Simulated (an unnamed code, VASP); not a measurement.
One calculation of AlCd15S16, two programs

```xyz
32
Lattice="8.3000 0.0000 0.0000 -4.1500 7.1880 0.0000 0.0000 0.0000 13.4740" Properties=species:S:1:pos:R:3 pbc="T T T"
Al    0.0027    2.3987    0.0013
Cd    0.0026    2.3986    6.7036
Cd   -2.1122    5.9696    0.0036
Cd   -2.0491    6.0061    6.7410
Cd    4.1527    2.4447    0.0036
Cd    4.1527    2.3719    6.7412
Cd    2.1175    5.9696    0.0035
Cd    2.0545    6.0061    6.7411
Cd    2.0812    1.1989    3.3236
Cd    2.0472    1.2179   10.1321
Cd    0.0028    4.7985    3.3237
Cd    0.0023    4.7596   10.1319
Cd    6.2246    1.1988    3.3236
Cd    6.2578    1.2180   10.1322
Cd    4.1528    4.7949    3.4435
Cd    4.1523    4.7945   10.0018
S     0.0029    2.3988    2.2991
S     0.0025    2.3985    9.2462
S    -2.0890    5.9831    2.5270
S    -2.0408    6.0109    9.3060
S     4.1529    2.4183    2.5270
S     4.1525    2.3617    9.3061
S     2.0946    5.9830    2.5269
S     2.0455    6.0110    9.3061
S     2.0711    1.2045    5.8581
S     1.9032    1.3014   12.7365
S     0.0027    4.7870    5.8582
S     0.0026    4.5933   12.7363
S     6.2342    1.2044    5.8580
S     6.4021    1.3014   12.7366
S     4.1527    4.7947    5.9714
S     4.1527    4.7947   12.5594
```

Alike in both runs: functional PBE; k mesh 3 × 3 × 2; occupations fermi-dirac, width 0.01 eV; collinear spin.

The unnamed code relaxed the structure, and its values are those at the end. VASP's run is a single point on that final structure, the one shown.

|  | VASP | unnamed code |
| --- | --- | --- |
| version | VASP 6.6.1 | unnamed code |
| potentials or method | VASP PAW PBE potentials, release 64 (Al, Cd, S) | plane-wave PAW, scalar-relativistic |
| plane-wave cutoff (eV) | 520 | 420 |
| valence electrons in the cell | 279 | 399 |

The unnamed code gave:

```
pressure (GPa)                     : 1.8
rms of the force components (eV/Å) : 0.002
net moment per atom (μB)           : 0.00
```

Which values does VASP return?

Pressure (GPa): 2.1; rms of the force components (eV/Å): 0.008; net moment per atom (μB): 0.00.

VASP's potentials hold 279 valence electrons a cell and the unnamed code's 399, so a difference there can come from the potentials and not from the codes. The unnamed code's warnings: filled band counts differ across k points, seeded moment not kept, stress scf threshold loose.

How long it took:

- unnamed code: 12 min of wall time on 4 threads of an Arm Neoverse V1, started by `dft run input.yaml --threads 4 --pin off --max-ram 10240MiB --backend cpu --events-out ev --progress --plain --runs-dir out`.

Each run was timed once on a host shared with other jobs, which can slow it. The unnamed code's time covers its whole relaxation, of 5 steps. The unnamed code was a development build.
